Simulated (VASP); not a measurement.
# ZnS (P3m1) in VASP: further runs

The runs below take ZnS through single point, with r2SCAN.

Program: VASP 6.6.1. These are calculated values, not measurements. Logs are shortened: lines on timing, memory, paths and dates and some standing lists are left out, and cuts for length are marked.

### 1 The cell of the first run

The structure is trigonal, space group P3m1 (No. 156). Conventional cell: a = 3.811 Å, b = 3.811 Å, c = 12.168 Å, α = 90.00°, β = 90.00°, γ = 120.00°. Within 2.8 Å of Zn (site symmetry 3m) lie 4 S at 2.10 to 2.31 Å. Zn (site symmetry 3m) has 4 S at 2.31 to 2.40 Å within 3.1 Å. Within 3.1 Å of Zn (site symmetry 3m) lie 4 S at 2.31 to 2.40 Å. Within 3.1 Å of Zn (site symmetry 3m) lie 4 S at 2.31 to 2.40 Å. S (site symmetry 3m) has 4 Zn at 2.10 to 2.31 Å within 2.8 Å. Within 3.1 Å of S (site symmetry 3m) lie 4 Zn at 2.31 to 2.40 Å. S (site symmetry 3m) has 4 Zn at 2.31 to 2.40 Å within 3.1 Å. Within 3.1 Å of S (site symmetry 3m) lie 4 Zn at 2.31 to 2.40 Å.

### 2 Single point, r2SCAN (the distance across one plane changed)

The input, POSCAR:

```
ZnS
1.0
   -3.8109987816      0.0000000000      0.0000000000
   -1.9054993908     -3.3004217586      0.0000000000
    0.0000000000      0.0000000000     12.1680000000
Zn S
4 4
Direct
    0.3333333333      0.3333333333      0.9260318047
    0.3333333333      0.3333333333      0.4137043886
    0.6666666667      0.6666666667      0.1575406805
    0.6666666667      0.6666666667      0.6698680966
    0.3333333333      0.3333333333      0.0986230276
    0.3333333333      0.3333333333      0.6109504438
    0.6666666667      0.6666666667      0.3547867357
    0.6666666667      0.6666666667      0.8671141519
```

The input, INCAR.step1:

```
SYSTEM = ZnS
ALGO = Normal
EDIFF = 1E-4
ENCUT = 520
GGA = PE
ISMEAR = 0
LASPH = .True.
LCHARG = .False.
LREAL = .False.
LWAVE = .True.
NBANDS = 46
NELM = 80
PREC = Accurate
SIGMA = 0.05
```

The input, INCAR.step2:

```
SYSTEM = ZnS
ALGO = Normal
EDIFF = 1E-6
ENCUT = 520
ISIF = 2
ISMEAR = 0
ISTART = 1
LASPH = .True.
LCHARG = .False.
LMIXTAU = .True.
LREAL = .False.
LWAVE = .False.
METAGGA = R2SCAN
NBANDS = 46
NELM = 80
PREC = Accurate
SIGMA = 0.05
```

The input, KPOINTS:

```
k-points
0
Gamma
  7 7 2
  0 0 0
```

Potentials or basis: VASP PAW PBE potentials, release 64 (Zn, S).

The run is started by

```console
$ cat potpaw_PBE.64/Zn/POTCAR potpaw_PBE.64/S/POTCAR > POTCAR
$ cp INCAR.step1 INCAR
$ mpirun -np 1 vasp_std > vasp.out
$ cp INCAR.step2 INCAR
$ mpirun -np 1 vasp_std > vasp.out
```

OUTCAR:

```text
SYSTEM = ZnS
   EDIFF = 1E-6
   ENCUT = 520
   ISIF = 2
   ISMEAR = 0
   ISTART = 1
   LASPH = .True.
   LREAL = .False.
   METAGGA = R2SCAN
   NELM = 80
   PREC = Accurate

 ion  position               nearest neighbor table
   1  0.333  0.333  0.926-   5 2.10   8 2.31   8 2.31   8 2.31
   2  0.333  0.333  0.414-   7 2.31   7 2.31   7 2.31   6 2.40
   3  0.667  0.667  0.158-   5 2.31   5 2.31   5 2.31   7 2.40
   4  0.667  0.667  0.670-   6 2.31   6 2.31   6 2.31   8 2.40
   5  0.333  0.333  0.099-   1 2.10   3 2.31   3 2.31   3 2.31
   6  0.333  0.333  0.611-   4 2.31   4 2.31   4 2.31   2 2.40
   7  0.667  0.667  0.355-   2 2.31   2 2.31   2 2.31   3 2.40
   8  0.667  0.667  0.867-   1 2.31   1 2.31   1 2.31   4 2.40

  LATTYP: Found a hexagonal cell.
 ALAT       =     3.8109987816
 C/A-ratio  =     3.1928637865

  Lattice vectors:

 A1 = (   1.9054993908,   3.3004217586,   0.0000000000)
 A2 = (  -3.8109987816,   0.0000000000,   0.0000000000)
 A3 = (   0.0000000000,   0.0000000000,  12.1680000000)

Analysis of symmetry for initial positions (statically):
=====================================================================
 Subroutine PRICEL returns:
 Original cell was already a primitive cell.

 Routine SETGRP: Setting up the symmetry group for a
 hexagonal supercell.

 Subroutine GETGRP returns: Found  6 space group operations
 (whereof  6 operations were pure point group operations)
 out of a pool of 24 trial point group operations.

The static configuration has the point symmetry C_3v.

Analysis of symmetry for dynamics (positions and initial velocities):
=====================================================================
 Subroutine PRICEL returns:
 Original cell was already a primitive cell.

 Routine SETGRP: Setting up the symmetry group for a
 hexagonal supercell.

 Subroutine GETGRP returns: Found  6 space group operations
 (whereof  6 operations were pure point group operations)
 out of a pool of 24 trial point group operations.

The dynamic configuration has the point symmetry C_3v.

 Subroutine INISYM returns: Found  6 space group operations
 (whereof  6 operations are pure point group operations),
 and found     1 'primitive' translations

----------------------------------------------------------------------------------------

                                     Primitive cell

  volume of cell :     153.0479

  direct lattice vectors                    reciprocal lattice vectors
    -3.810998782  0.000000000  0.000000000    -0.262398405  0.151495789  0.000000000
    -1.905499391 -3.300421759  0.000000000     0.000000000 -0.302991579  0.000000000
     0.000000000  0.000000000 12.168000000     0.000000000  0.000000000  0.082182774

  length of vectors
     3.810998782  3.810998782 12.168000000     0.302991579  0.302991579  0.082182774

  position of ions in fractional coordinates (direct lattice)
     0.333333333  0.333333333  0.926031805
     0.333333333  0.333333333  0.413704389
     0.666666667  0.666666667  0.157540680
     0.666666667  0.666666667  0.669868097
     0.333333333  0.333333333  0.098623028
     0.333333333  0.333333333  0.610950444
     0.666666667  0.666666667  0.354786736
     0.666666667  0.666666667  0.867114152

  ion indices of the primitive-cell ions
   primitive index   ion index
                 1           1
                 2           2
                 3           3
                 4           4
                 5           5
                 6           6
                 7           7
                 8           8

----------------------------------------------------------------------------------------

 KPOINTS: k-points

Automatic generation of k-mesh.
 Grid dimensions read from file:
 generate k-points for:    7    7    2

 Generating k-lattice:

  Cartesian coordinates                     Fractional coordinates (reciprocal lattice)
    -0.037485486  0.021642256  0.000000000     0.142857143 -0.000000000  0.000000000
     0.000000000 -0.043284511  0.000000000     0.000000000  0.142857143  0.000000000
     0.000000000  0.000000000  0.041091387     0.000000000  0.000000000  0.500000000

  Length of vectors
     0.043284511  0.043284511  0.041091387

  Shift w.r.t. Gamma in fractional coordinates (k-lattice)
     0.000000000  0.000000000  0.000000000

 Subroutine IBZKPT returns following result:
 ===========================================

 Found     16 irreducible k-points:

 Following reciprocal coordinates:
            Coordinates               Weight
  0.000000  0.000000  0.000000      1.000000
  0.142857 -0.000000  0.000000      6.000000
  0.285714  0.000000  0.000000      6.000000
  0.428571 -0.000000  0.000000      6.000000
  0.285714  0.142857  0.000000      6.000000
  0.428571  0.142857  0.000000     12.000000
[... 8 lines left out ...]
 -0.428571  0.142857  0.500000      6.000000
 -0.428571  0.285714  0.500000      6.000000
[... 28 lines left out ...]
   PSTRESS=    0.0 pullay stress
   NELECT =      72.0000    total number of electrons
   NUPDOWN=      -1.0000    fix difference up-down
   EMIN   =  10.00;   EMAX   =-10.00  energy-range for DOS
   EFERMI =   0.00;   METHOD = LEGACY
   ISMEAR =     0;   SIGMA  =   0.05  broadening in eV -4-tet -1-fermi 0-gaus
   EFERMI_NEDOS =   21; number of points for ismear=-14 and -15
   IALGO  =     38    algorithm
   IMIX   =      4    mixing-type and parameters
     AMIX     =   0.40;   BMIX     =  1.00
     AMIX_MAG =   1.60;   BMIX_MAG =  1.00
  volume/ion in A,a.u.               =      19.13       129.10
  Fermi-wavevector in a.u.,A,eV,Ry     =   1.273239  2.406072 22.056907  1.621137
  Thomas-Fermi vector in A             =   2.406073
   LORBIT       =      0    0 simple, 1 ext, 2 COOP (PROOUT), +10 PAW based schemes
   METAGGA = R2SCAN    functional components
   LHFCALC =     F    Hartree Fock is set to
   AEXX    =    0.0000 exact exchange contribution
   IVDW    =     0    specifies the selected vdW correction
   LEPSILON=     F    determine dielectric tensor
   LRPA    =     F    only Hartree local field effects (RPA)
 non-spin polarized calculation
 Gauss-broadening in eV      SIGMA  =   0.05
  energy-cutoff  :      520.00
  volume of cell :      153.05
 maximum number of plane-waves:      4145
   NGX = 15   NGY = 15   NGZ = 45

 number of electron      71.9999955 magnetization

 Free energy of the ion-electron system (eV)
  ---------------------------------------------------
  ext. energy  EPLUGINS =         0.00000000
  ---------------------------------------------------
  free energy    TOTEN  =       -75.08046172 eV

  energy without entropy =      -75.08046172  energy(sigma->0) =      -75.08046172

 E-fermi :   2.4121     XC(G=0): -10.4263

 val. band max:        2.1864116241   @ k =   0.0000   0.0000   0.0000
 cond. band min:       5.0043284523   @ k =   0.0000   0.0000   0.0000
 fundamental gap:      2.8179168282
 Fermi energy:         2.4120958984

 k-point     1 :       0.0000    0.0000    0.0000
  band No.  band energies     occupation
      1     -12.0391      2.00000
      2     -11.3844      2.00000
      3     -11.1356      2.00000
      4     -10.6417      2.00000
      5      -4.8152      2.00000
      6      -4.7407      2.00000
[... 38 lines left out ...]
     45       9.1906      0.00000
     46       9.3359      0.00000

 k-point     2 :       0.1429   -0.0000    0.0000
  band No.  band energies     occupation
      1     -11.9077      2.00000
      2     -11.2635      2.00000
      3     -11.0192      2.00000
      4     -10.5627      2.00000
      5      -4.7963      2.00000
      6      -4.7388      2.00000
[... 38 lines left out ...]
     45       9.5453      0.00000
     46       9.7557      0.00000

 k-point     3 :       0.2857    0.0000    0.0000
  band No.  band energies     occupation
      1     -11.5802      2.00000
      2     -10.9649      2.00000
      3     -10.7364      2.00000
      4     -10.3904      2.00000
      5      -4.8023      2.00000
      6      -4.6543      2.00000
[... 626 lines left out ...]
     45       9.3562      0.00000
     46       9.5406      0.00000

 k-point    16 :      -0.4286    0.2857    0.5000
  band No.  band energies     occupation
      1     -11.1480      2.00000
      2     -10.5659      2.00000
      3     -10.3760      2.00000
      4     -10.2430      2.00000
      5      -4.6651      2.00000
      6      -4.6006      2.00000
[... 38 lines left out ...]
     45       9.8792      0.00000
     46       9.9414      0.00000

------------------------ aborting loop because EDIFF is reached ----------------------------------------

  FORCE on cell =-STRESS in cart. coord.  units (eV):
  Direction    XX          YY          ZZ          XY          YZ          ZX
  --------------------------------------------------------------------------------------
  -------------------------------------------------------------------------------------
  Total        1.3597260      1.3597260      5.6545222      0.0000000      0.0000000      0.0000000
  in kB       14.2342486     14.2342486     59.1941846      0.0000000      0.0000000      0.0000000
  external PRESSURE =      29.2208939 kB  Pullay stress =       0.0000000 kB

 VOLUME and BASIS-vectors are now :
 -----------------------------------------------------------------------------
  energy-cutoff  :      520.00
  volume of cell :      153.05
      direct lattice vectors                 reciprocal lattice vectors
    -3.810998782  0.000000000  0.000000000    -0.262398405  0.151495789  0.000000000
    -1.905499391 -3.300421759  0.000000000     0.000000000 -0.302991579  0.000000000
     0.000000000  0.000000000 12.168000000     0.000000000  0.000000000  0.082182774

 POSITION                                       TOTAL-FORCE (eV/Angst)
 -----------------------------------------------------------------------------------
     -1.90550     -1.10014     11.26795        -0.000000      0.000000     -2.224495
     -1.90550     -1.10014      5.03396        -0.000000     -0.000000      0.443429
     -3.81100     -2.20028      1.91696         0.000000     -0.000000      0.566565
     -3.81100     -2.20028      8.15095         0.000000      0.000000      0.440124
     -1.90550     -1.10014      1.20004         0.000000     -0.000000      2.575584
     -1.90550     -1.10014      7.43405         0.000000     -0.000000     -0.438569
     -3.81100     -2.20028      4.31704         0.000000     -0.000000     -0.431940
     -3.81100     -2.20028     10.55105         0.000000     -0.000000     -0.930698
 -----------------------------------------------------------------------------------
    total drift:                               -0.000001     -0.000001     -0.013804

  FREE ENERGIE OF THE ION-ELECTRON SYSTEM (eV)
  ---------------------------------------------------
  free  energy   TOTEN  =       -75.0804617211 eV

  energy  without entropy=      -75.0804617211  energy(sigma->0) =      -75.08046172
```

Run time: 2.8 min. Hardware: 1 thread of Intel Xeon 6975P-C (Granite Rapids), shared host; peak memory 0.31 GiB.

What came out:

```
Free energy            : -75.0805 eV
Pressure               : 2.9 GPa
Largest force          : 2.576 eV/Å
Band gap on the k mesh : 2.82 eV
```

Forces on the atoms (eV/Å):
```
Zn   0.000  0.000 -2.224
Zn   0.000  0.000  0.443
Zn   0.000  0.000  0.567
Zn   0.000  0.000  0.440
S    0.000  0.000  2.576
S    0.000  0.000 -0.439
S    0.000  0.000 -0.432
S    0.000  0.000 -0.931
```

Caveat: the cell differs from its parent crystal (the distance across one plane changed); the PAW data sets were made with another functional, which shifts forces and pressure a little. A k mesh can miss the band edges.

### 3 Single point, r2SCAN (the distance across one plane changed)

The input, POSCAR:

```
ZnS
1.0
   -3.8109987816      0.0000000000      0.0000000000
   -1.9054993908     -3.3004217586      0.0000000000
    0.0000000000      0.0000000000     12.9680000000
Zn S
4 4
Direct
    0.3333333333      0.3333333333      0.8689046114
    0.3333333333      0.3333333333      0.3881828347
    0.6666666667      0.6666666667      0.1478219463
    0.6666666667      0.6666666667      0.6285437230
    0.3333333333      0.3333333333      0.0925389420
    0.3333333333      0.3333333333      0.5732607187
    0.6666666667      0.6666666667      0.3328998304
    0.6666666667      0.6666666667      0.8136216070
```

The input, INCAR.step1:

```
PREC = Accurate
ENCUT = 520
ISMEAR = 0
SIGMA = 0.05
LREAL = F
LASPH = T
NELM = 60
NBANDS = 46
GGA = PE
ALGO = Normal
EDIFF = 1E-4
LWAVE = T
LCHARG = F
```

The input, INCAR.step2:

```
PREC = Accurate
ENCUT = 520
EDIFF = 1E-6
ISMEAR = 0
SIGMA = 0.05
LREAL = F
LASPH = T
NELM = 60
ALGO = Normal
ISIF = 2
LWAVE = F
LCHARG = F
METAGGA = R2SCAN
LMIXTAU = T
NBANDS = 46
ISTART = 1
```

The input, KPOINTS:

```
Automatic mesh
0
Gamma
  7 7 2
```

Potentials or basis: VASP PAW PBE potentials, release 64 (Zn, S).

The run is started by

```console
$ cat potpaw_PBE.64/Zn/POTCAR potpaw_PBE.64/S/POTCAR > POTCAR
$ cp INCAR.step1 INCAR
$ mpirun -np 1 vasp_std > vasp.out
$ cp INCAR.step2 INCAR
$ mpirun -np 1 vasp_std > vasp.out
```

Wall time 3.6 min (1 thread of Intel Xeon 6975P-C (Granite Rapids), shared host); peak memory 0.33 GiB.

Results (log left out):

| Quantity | Value |
| --- | --- |
| Free energy | -74.9784 eV |
| Pressure | -1.1 GPa |
| Largest force | 1.113 eV/Å |
| Band gap on the k mesh | 2.06 eV |

Forces on the atoms (eV/Å):
```
Zn   0.000  0.000  0.790
Zn   0.000  0.000  0.060
Zn   0.000  0.000  0.000
Zn   0.000  0.000  0.070
S    0.000  0.000 -1.113
S    0.000  0.000 -0.056
S    0.000  0.000 -0.052
S    0.000  0.000  0.300
```

Stress tensor (GPa, compression positive):
```
 0.18  0.00  0.00
 0.00  0.18  0.00
 0.00  0.00 -3.62
```

Levels at points of the mesh, in eV from the valence-band top:
| k point | band 32 | band 33 | band 34 | band 35 | band 36 | band 37 | band 38 | band 39 | band 40 | band 41 |
| --- | --- | --- | --- | --- | --- | --- | --- | --- | --- | --- |
| (0.00, 0.00, 0.00) | -0.57 | -0.57 | -0.37 | 0.00 | 0.00 | 2.06 | 3.06 | 3.64 | 4.01 | 5.65 |
| (0.00, 0.00, 0.50) | -0.99 | -0.56 | -0.56 | -0.01 | -0.01 | 2.58 | 3.12 | 3.45 | 3.80 | 5.51 |

Caveat: the cell differs from its parent crystal (the distance across one plane changed); the PAW data sets were made with another functional, which shifts forces and pressure a little.

### 4 Single point, r2SCAN (the distance across one plane changed)

The input, POSCAR:

```
ZnS
1.0
   -3.8109987816      0.0000000000      0.0000000000
   -1.9054993908     -3.3004217586      0.0000000000
    0.0000000000      0.0000000000     13.2180000000
Zn S
4 4
Direct
    0.3333333333      0.3333333333      0.8524704948
    0.3333333333      0.3333333333      0.3808408988
    0.6666666667      0.6666666667      0.1450261008
    0.6666666667      0.6666666667      0.6166556968
    0.3333333333      0.3333333333      0.0907886972
    0.3333333333      0.3333333333      0.5624182932
    0.6666666667      0.6666666667      0.3266034952
    0.6666666667      0.6666666667      0.7982330912
```

The input, INCAR.step1:

```
ALGO     = Normal         # electronic algorithm
EDIFF    = 1E-4           # SCF threshold, eV
ENCUT    = 520            # plane-wave cutoff, eV
GGA      = PE             # functional
ISMEAR   = 0              # smearing method
LASPH    = True           # aspherical terms in the spheres
LCHARG   = False          # write CHGCAR
LREAL    = False          # projectors in reciprocal space
LWAVE    = True           # write WAVECAR
NBANDS   = 46             # bands
NELM     = 80             # most SCF steps
PREC     = Accurate       # precision mode
SIGMA    = 0.05           # smearing width, eV
```

The input, INCAR.step2:

```
ALGO     = Normal         # electronic algorithm
EDIFF    = 1E-6           # SCF threshold, eV
ENCUT    = 520            # plane-wave cutoff, eV
ISIF     = 2              # what is computed and relaxed
ISMEAR   = 0              # smearing method
ISTART   = 1            
LASPH    = True           # aspherical terms in the spheres
LCHARG   = False          # write CHGCAR
LMIXTAU  = True         
LREAL    = False          # projectors in reciprocal space
LWAVE    = False          # write WAVECAR
METAGGA  = R2SCAN         # meta-GGA
NBANDS   = 46             # bands
NELM     = 80             # most SCF steps
PREC     = Accurate       # precision mode
SIGMA    = 0.05           # smearing width, eV
```

The input, KPOINTS:

```
k-points
0
Gamma
  7 7 2
```

The run is started by

```console
$ cat potpaw_PBE.64/Zn/POTCAR potpaw_PBE.64/S/POTCAR > POTCAR
$ cp INCAR.step1 INCAR
$ mpirun -np 1 vasp_std > vasp.out
$ cp INCAR.step2 INCAR
$ mpirun -np 1 vasp_std > vasp.out
```

It took 4.1 min on 1 thread of Intel Xeon 6975P-C (Granite Rapids), shared host; peak memory 0.34 GiB.

It converged, with:

* Free energy: -74.6967 eV
* Pressure: -1.2 GPa
* Largest force: 1.019 eV/Å
* Band gap on the k mesh: 1.51 eV

Forces on the atoms (eV/Å):
```
Zn   0.000  0.000  0.645
Zn   0.000  0.000 -0.067
Zn   0.000  0.000 -0.123
Zn   0.000  0.000 -0.069
S    0.000  0.000 -1.019
S    0.000  0.000  0.067
S    0.000  0.000  0.075
S    0.000  0.000  0.492
```

Stress tensor (GPa, compression positive):
```
-0.03  0.00  0.00
 0.00 -0.03  0.00
 0.00  0.00 -3.49
```

Levels at points of the mesh, in eV from the valence-band top:
| k point | band 34 | band 35 | band 36 | band 37 | band 38 | band 39 |
| --- | --- | --- | --- | --- | --- | --- |
| (0.00, 0.00, 0.00) | -0.59 | 0.00 | 0.00 | 1.51 | 2.65 | 3.38 |
| (0.00, 0.00, 0.50) | -0.76 | 0.00 | 0.00 | 1.95 | 2.72 | 3.22 |

Caveat: the cell differs from its parent crystal (the distance across one plane changed); the PAW data sets were made with another functional, which shifts forces and pressure a little. A k mesh can miss the band edges.

### 5 Summary

```tsv
cell	gap on the mesh (eV)	pressure (GPa)	largest force (eV/Å)
a = 3.811, b = 3.811, c = 12.168 Å, angles 90.0, 90.0, 60.0°, 8 atoms	2.82	2.9	2.58
a = 3.811, b = 3.811, c = 12.968 Å, angles 90.0, 90.0, 60.0°, 8 atoms	2.06	-1.1	1.11
a = 3.811, b = 3.811, c = 13.218 Å, angles 90.0, 90.0, 60.0°, 8 atoms	1.51	-1.2	1.02
```

Alike in all rows: task single point; level r2SCAN; potentials or basis VASP PAW PBE potentials, release 64 (Zn, S); no spin polarisation; k mesh 7 × 7 × 2; cutoff (eV) 520; smearing gaussian 0.05 eV.

Caveats: the PAW data sets were made with another functional, which shifts forces and pressure a little.

Absolute energies hang on the potentials; compare differences alone.
